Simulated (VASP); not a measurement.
# Bi (P4/mbm) in VASP: single point with PBE

Aim: the single point of Bi with PBE.

Program: VASP 6.6.1. These are calculated values, not measurements. Logs are shortened: lines on timing, memory, paths and dates and some standing lists are left out, and cuts for length are marked.

## (1) The cell of the first run

It takes space group P4/mbm (No. 127, tetragonal). The conventional cell has a = 8.314 Å, b = 8.314 Å, c = 3.300 Å, α = 90.00°, β = 90.00°, γ = 90.00°. Within 4.1 Å of Bi (site symmetry m2m) lie 5 Bi at 3.08 to 3.30 Å. Within 4.3 Å of Bi (site symmetry 4/m) lie 6 Bi at 3.26 to 3.30 Å.

The cell was generated, and may not be a known phase.

## (2) Single point, PBE

INCAR

```
PREC = Accurate ; ENCUT = 520
EDIFF = 1E-6 ; ISMEAR = 0
SIGMA = 0.1 ; LREAL = False
LASPH = True ; NELM = 60
ALGO = Fast ; ISIF = 2
LWAVE = False ; LCHARG = False
GGA = PE ; NBANDS = 54
```

KPOINTS

```
regular mesh
0
Gamma
  6 6 12
```

POSCAR

```
Bi
1.0
    8.3137401000      0.0000000000      0.0000000000
    0.0000000000      8.3137401000      0.0000000000
    0.0000000000      0.0000000000      3.3004040000
Bi
6
Direct
    0.1310190000      0.3689810000      0.0000000000
    0.3689810000      0.8689810000      0.0000000000
    0.8689810000      0.6310190000      0.0000000000
    0.6310190000      0.1310190000      0.0000000000
    0.0000000000      0.0000000000      0.0000000000
    0.5000000000      0.5000000000      0.0000000000
```

Potentials or basis: VASP PAW PBE potentials, release 64 (Bi_d).

Started as:

```
cat potpaw_PBE.64/Bi_d/POTCAR > POTCAR
mpirun -np 1 vasp_std > vasp.out
```

OUTCAR:

```text
PREC = Accurate
   ENCUT = 520
   EDIFF = 1E-6
   ISMEAR = 0
   LREAL = False
   LASPH = True
   NELM = 60
   ISIF = 2
   GGA = PE

 ion  position               nearest neighbor table
   1  0.131  0.369  0.000-   3 3.08   5 3.26   6 3.26
   2  0.369  0.869  0.000-   4 3.08   5 3.26   6 3.26
   3  0.869  0.631  0.000-   1 3.08   5 3.26   6 3.26
   4  0.631  0.131  0.000-   2 3.08   5 3.26   6 3.26
   5  0.000  0.000  0.000-   1 3.26   2 3.26   3 3.26   4 3.26
   6  0.500  0.500  0.000-   1 3.26   2 3.26   3 3.26   4 3.26

  LATTYP: Found a simple tetragonal cell.
 ALAT       =     8.3137401000
 C/A-ratio  =     0.3969818590

  Lattice vectors:

 A1 = (   8.3137401000,   0.0000000000,   0.0000000000)
 A2 = (   0.0000000000,   8.3137401000,   0.0000000000)
 A3 = (   0.0000000000,   0.0000000000,   3.3004040000)

Analysis of symmetry for initial positions (statically):
=====================================================================
 Subroutine PRICEL returns:
 Original cell was already a primitive cell.

 Routine SETGRP: Setting up the symmetry group for a
 simple tetragonal supercell.

 Subroutine GETGRP returns: Found 16 space group operations
 (whereof  8 operations were pure point group operations)
 out of a pool of 16 trial point group operations.

The static configuration has the point symmetry C_4h.
 The point group associated with its full space group is D_4h.

Analysis of symmetry for dynamics (positions and initial velocities):
=====================================================================
 Subroutine PRICEL returns:
 Original cell was already a primitive cell.

 Routine SETGRP: Setting up the symmetry group for a
 simple tetragonal supercell.

 Subroutine GETGRP returns: Found 16 space group operations
 (whereof  8 operations were pure point group operations)
 out of a pool of 16 trial point group operations.

The dynamic configuration has the point symmetry C_4h.
 The point group associated with its full space group is D_4h.

 Subroutine INISYM returns: Found 16 space group operations
 (whereof  8 operations are pure point group operations),
 and found     1 'primitive' translations

----------------------------------------------------------------------------------------

                                     Primitive cell

  volume of cell :     228.1182

  direct lattice vectors                    reciprocal lattice vectors
     8.313740100  0.000000000  0.000000000     0.120282807  0.000000000  0.000000000
     0.000000000  8.313740100  0.000000000     0.000000000  0.120282807  0.000000000
     0.000000000  0.000000000  3.300404000     0.000000000  0.000000000  0.302993209

  length of vectors
     8.313740100  8.313740100  3.300404000     0.120282807  0.120282807  0.302993209

  position of ions in fractional coordinates (direct lattice)
     0.131019000  0.368981000  0.000000000
     0.368981000  0.868981000  0.000000000
     0.868981000  0.631019000  0.000000000
     0.631019000  0.131019000  0.000000000
     0.000000000  0.000000000  0.000000000
     0.500000000  0.500000000  0.000000000

  ion indices of the primitive-cell ions
   primitive index   ion index
                 1           1
                 2           2
                 3           3
                 4           4
                 5           5
                 6           6

----------------------------------------------------------------------------------------

 KPOINTS: regular mesh

Automatic generation of k-mesh.
 Grid dimensions read from file:
 generate k-points for:    6    6   12

 Generating k-lattice:

  Cartesian coordinates                     Fractional coordinates (reciprocal lattice)
     0.020047135  0.000000000  0.000000000     0.166666667  0.000000000  0.000000000
     0.000000000  0.020047135  0.000000000     0.000000000  0.166666667  0.000000000
     0.000000000  0.000000000  0.025249434     0.000000000  0.000000000  0.083333333

  Length of vectors
     0.020047135  0.020047135  0.025249434

  Shift w.r.t. Gamma in fractional coordinates (k-lattice)
     0.000000000  0.000000000  0.000000000

 Subroutine IBZKPT returns following result:
 ===========================================

 Found     70 irreducible k-points:

 Following reciprocal coordinates:
            Coordinates               Weight
  0.000000  0.000000  0.000000      1.000000
  0.166667  0.000000  0.000000      4.000000
  0.333333  0.000000  0.000000      4.000000
  0.500000  0.000000  0.000000      2.000000
  0.166667  0.166667  0.000000      4.000000
  0.333333  0.166667  0.000000      8.000000
[... 16 lines left out ...]
  0.333333  0.000000  0.166667      8.000000
  0.500000  0.000000  0.166667      4.000000
 [... further k-points ...]
   k-points           NKPTS =     70   k-points in BZ     NKDIM =     70   number of bands    NBANDS=     54
   number of dos      NEDOS =    301   number of ions     NIONS =      6
   total plane-waves  NPLWV = 114688
   dimension x,y,z NGX =    64 NGY =   64 NGZ =   28
   dimension x,y,z NGXF=   128 NGYF=  128 NGZF=   56
   ions per type =               6
   NGX,Y,Z   is equivalent  to a cutoff of  12.80, 12.80, 14.10 a.u.
   NGXF,Y,Z  is equivalent  to a cutoff of  25.60, 25.60, 28.21 a.u.
 SYSTEM =  unknown system
   PREC   = accura    normal or accurate (medium, high low for compatibility)
   ISTART =      0    job   : 0-new  1-cont  2-samecut
   ICHARG =      2    charge: 1-file 2-atom 10-const
   ISPIN  =      1    spin polarized calculation?
   LNONCOLLINEAR =      F non collinear calculations
   LSORBIT =      F    spin-orbit coupling
   LASPH  =      T    aspherical Exc in radial PAW
   ENCUT  =  520.0 eV  38.22 Ry    6.18 a.u.  15.46 15.46  6.14*2*pi/ulx,y,z
   NELM   =     60;   NELMIN=  2; NELMDL= -5     # of ELM steps
   EDIFF  = 0.1E-05   stopping-criterion for ELM
   LREAL  =      F    real-space projection
[... 7 lines left out ...]
   TEBEG  =    0.0;   TEEND  =   0.0 temperature during run
   PSTRESS=    0.0 pullay stress
   NELECT =      90.0000    total number of electrons
   NUPDOWN=      -1.0000    fix difference up-down
   EMIN   =  10.00;   EMAX   =-10.00  energy-range for DOS
   EFERMI =   0.00;   METHOD = LEGACY
   ISMEAR =     0;   SIGMA  =   0.10  broadening in eV -4-tet -1-fermi 0-gaus
   EFERMI_NEDOS =   21; number of points for ismear=-14 and -15
   IALGO  =     68    algorithm
   IMIX   =      4    mixing-type and parameters
     AMIX     =   0.40;   BMIX     =  1.00
     AMIX_MAG =   1.60;   BMIX_MAG =  1.00
  volume/ion in A,a.u.               =      38.02       256.57
  Fermi-wavevector in a.u.,A,eV,Ry     =   1.200703  2.269000 19.615359  1.441688
  Thomas-Fermi vector in A             =   2.336532
   LORBIT       =      0    0 simple, 1 ext, 2 COOP (PROOUT), +10 PAW based schemes
   GGA     = PE    functional components
   LHFCALC =     F    Hartree Fock is set to
   AEXX    =    0.0000 exact exchange contribution
   IVDW    =     0    specifies the selected vdW correction
   LEPSILON=     F    determine dielectric tensor
   LRPA    =     F    only Hartree local field effects (RPA)
 non-spin polarized calculation
 RMM-DIIS sequential band-by-band and
 Gauss-broadening in eV      SIGMA  =   0.10
  energy-cutoff  :      520.00
  volume of cell :      228.12
 maximum number of plane-waves:      6192
 NGX is ok and might be reduce to    64

 number of electron      89.9999984 magnetization

 Free energy of the ion-electron system (eV)
  ---------------------------------------------------
  ext. energy  EPLUGINS =         0.00000000
  ---------------------------------------------------
  free energy    TOTEN  =       -22.73639317 eV

  energy without entropy =      -22.71638276  energy(sigma->0) =      -22.72638796

 E-fermi :   5.5994     XC(G=0):  -9.1288

 val. band max:        5.5983651287   @ k =   0.0000   0.0000   0.0000
 cond. band min:       5.6108583257   @ k =   0.3333   0.1667   0.2500
 fundamental gap:      0.0124931970
 Fermi energy:         5.5993831438

 k-point     1 :       0.0000    0.0000    0.0000
  band No.  band energies     occupation
      1     -17.3390      2.00000
      2     -17.3311      2.00000
      3     -17.3168      2.00000
      4     -17.3013      2.00000
      5     -17.2905      2.00000
      6     -17.2878      2.00000
[... 46 lines left out ...]
     53      10.3213      0.00000
     54      10.7667      0.00000

 k-point     2 :       0.1667    0.0000    0.0000
  band No.  band energies     occupation
      1     -17.3379      2.00000
      2     -17.3287      2.00000
      3     -17.3188      2.00000
      4     -17.3002      2.00000
      5     -17.2950      2.00000
      6     -17.2880      2.00000
[... 46 lines left out ...]
     53      10.6499      0.00000
     54      10.8610      0.00000

 k-point     3 :       0.3333    0.0000    0.0000
  band No.  band energies     occupation
      1     -17.3347      2.00000
      2     -17.3242      2.00000
      3     -17.3221      2.00000
      4     -17.3047      2.00000
      5     -17.2967      2.00000
      6     -17.2887      2.00000
[... 46 lines left out ...]
     53      11.1000      0.00000
     54      11.1937      0.00000
[... 1084 lines left out ...]
 k-point    23 :       0.3333    0.0000    0.1667
  band No.  band energies     occupation
      1     -17.3126      2.00000
      2     -17.2965      2.00000
      3     -17.2794      2.00000
      4     -17.2708      2.00000
      5     -17.2659      2.00000
      6     -17.2598      2.00000
[... 46 lines left out ...]
     53       8.4813      0.00000
     54       9.0359      0.00000

 k-point    24 :       0.5000    0.0000    0.1667
  band No.  band energies     occupation
      1     -17.3039      2.00000
      2     -17.3039      2.00000
      3     -17.2755      2.00000
      4     -17.2755      2.00000
      5     -17.2638      2.00000
      6     -17.2638      2.00000
[... 46 lines left out ...]
     53       8.9023      0.00000
     54       8.9023      0.00000

 [... further k-points ...]

------------------------ aborting loop because EDIFF is reached ----------------------------------------

  FORCE on cell =-STRESS in cart. coord.  units (eV):
  Direction    XX          YY          ZZ          XY          YZ          ZX
  --------------------------------------------------------------------------------------
  -------------------------------------------------------------------------------------
  Total       -0.1399946     -0.1399946     -0.1618541      0.0000000      0.0000000      0.0000000
  in kB       -0.9832455     -0.9832455     -1.1367742      0.0000000      0.0000000      0.0000000
  external PRESSURE =      -1.0344218 kB  Pullay stress =       0.0000000 kB

 VOLUME and BASIS-vectors are now :
 -----------------------------------------------------------------------------
  energy-cutoff  :      520.00
  volume of cell :      228.12
      direct lattice vectors                 reciprocal lattice vectors
     8.313740100  0.000000000  0.000000000     0.120282807  0.000000000  0.000000000
     0.000000000  8.313740100  0.000000000     0.000000000  0.120282807  0.000000000
     0.000000000  0.000000000  3.300404000     0.000000000  0.000000000  0.302993209

 POSITION                                       TOTAL-FORCE (eV/Angst)
 -----------------------------------------------------------------------------------
      1.08926      3.06761      0.00000        -0.006225      0.006225     -0.000000
      3.06761      7.22448      0.00000         0.006225      0.006225     -0.000000
      7.22448      5.24613      0.00000         0.006225     -0.006225      0.000000
      5.24613      1.08926      0.00000        -0.006225     -0.006225      0.000000
      0.00000      0.00000      0.00000         0.000000     -0.000000     -0.000000
      4.15687      4.15687      0.00000         0.000000     -0.000000     -0.000000
 -----------------------------------------------------------------------------------
    total drift:                               -0.000000      0.000000     -0.000000

  FREE ENERGIE OF THE ION-ELECTRON SYSTEM (eV)
  ---------------------------------------------------
  free  energy   TOTEN  =       -22.7363931701 eV

  energy  without entropy=      -22.7163827551  energy(sigma->0) =      -22.72638796
```

Run time: 18 min. Hardware: 1 thread of Intel Xeon 6975P-C (Granite Rapids), shared host; peak memory 0.71 GiB.

Results:

| Quantity | Value |
| --- | --- |
| Free energy | -22.7364 eV |
| Pressure | -0.1 GPa |
| Largest force | 0.009 eV/Å |
| Band gap on the k mesh | zero (bands 45 and 46 overlap by 3.74 eV) |

Forces on the atoms (eV/Å):
```
Bi  -0.006  0.006  0.000
Bi   0.006  0.006  0.000
Bi   0.006 -0.006  0.000
Bi  -0.006 -0.006  0.000
Bi   0.000  0.000  0.000
Bi   0.000  0.000  0.000
```

Levels at points of the mesh, in eV from the Fermi level:
```tsv
k point	band 43	band 44	band 45	band 46	band 47	band 48
(0.00, 0.00, 0.00)	-0.53	0.00	1.84	1.84	2.48	2.48
(0.50, 0.00, 0.00)	0.35	0.35	1.37	1.37	2.95	2.95
(0.50, 0.50, 0.00)	0.33	0.33	1.03	1.03	3.82	3.82
(0.00, 0.00, 0.50)	-2.47	-2.17	-1.52	-0.35	0.56	0.56
(0.50, 0.00, 0.50)	-2.10	-2.10	-1.31	-1.31	-0.18	-0.18
(0.50, 0.50, 0.50)	-1.93	-1.93	-1.77	-1.77	0.11	0.11
```

Caveat: spin-orbit coupling is left out, which moves the levels of the heavy elements.
